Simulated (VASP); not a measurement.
CsNa4Mg3, 8 atoms in the cell. The structure is trigonal, space group R-3m (No. 166). Conventional cell: a = 7.218 Å, b = 7.218 Å, c = 18.795 Å, α = 90.00°, β = 90.00°, γ = 120.00°. Cs (site symmetry -3m) has 6 Na at 3.61 Å and 6 Mg at 3.76 Å within 4.7 Å. Na (site symmetry 2/m) has 6 Na at 3.61 to 3.76 Å and 2 Cs at 3.61 Å and 4 Mg at 3.76 Å within 4.7 Å. Within 4.7 Å of Na (site symmetry -3m) lie 6 Mg at 3.61 Å and 6 Na at 3.76 Å. Mg (site symmetry 2/m) has 4 Mg at 3.61 Å and 6 Na at 3.61 to 3.76 Å and 2 Cs at 3.76 Å within 4.7 Å. The cell was generated, and may not be a known phase.

| Property | Result |
| --- | --- |
| Program | VASP 6.6.1 |
| Task | single point |
| Functional | PBE |
| Potentials or basis | VASP PAW PBE potentials, release 64 (Cs_sv, Na_pv, Mg) |
| Cutoff | 600 eV |
| k mesh | 3 × 3 × 3 |
| Occupations | gaussian, width 0.1 eV |
| Spin | no spin polarisation |
| Dipole correction | no |
| Further INCAR settings | ALGO = Normal; EDIFF = 1e-06; NBANDS = 32 |

Potentials or basis: VASP PAW PBE potentials, release 64 (Cs_sv, Na_pv, Mg).

Command:

```bash
$ cat potpaw_PBE.64/Cs_sv/POTCAR potpaw_PBE.64/Na_pv/POTCAR potpaw_PBE.64/Mg/POTCAR > POTCAR
$ mpirun -np 1 vasp_std > vasp.out
```

Hardware: 1 thread of Intel(R) Xeon(R) Processor (Emerald Rapids), on a shared host.

**Question.** How long does it take, and how much memory?

**Answer.** It took 110 s on 1 thread of Intel(R) Xeon(R) Processor (Emerald Rapids) (shared host), peak memory 0.52 GiB. Counts: scf iterations 11, k points 6.
